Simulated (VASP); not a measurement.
SnSe2, 3 atoms in the cell. The structure is trigonal, space group P-3m1 (No. 164). The conventional cell has a = 3.811 Å, b = 3.811 Å, c = 6.136 Å, α = 90.00°, β = 90.00°, γ = 120.00°. Within 3.5 Å of Sn (site symmetry -3m) lie 6 Se at 2.68 Å. Within 3.5 Å of Se (site symmetry 3m) lie 3 Sn at 2.68 Å. 

* Program: VASP 6.6.1
* Task: single point
* Functional: PBEsol
* Potentials or basis: VASP PAW PBE potentials, release 64 (Sn_d, Se)
* Cutoff: 500 eV
* k mesh: 6 × 6 × 4
* Occupations: fermi-dirac, width 0.05 eV
* Spin: no spin polarisation
* Dipole correction: no
* Further INCAR settings: ALGO = Normal; EDIFF = 1e-06; NBANDS = 20

Potentials or basis: VASP PAW PBE potentials, release 64 (Sn_d, Se).

Launch:

```sh
$ cat potpaw_PBE.64/Sn_d/POTCAR potpaw_PBE.64/Se/POTCAR > POTCAR
$ mpirun -np 1 vasp_std > vasp.out
```

Hardware: 1 thread of Intel Xeon 8481C (shared host).

Q: Estimate the wall time of this run.

A: It took 40 s on 1 thread of Intel Xeon 8481C, with other jobs on the host, peak memory 0.2 GiB. Counts: scf iterations 12, k points 24.
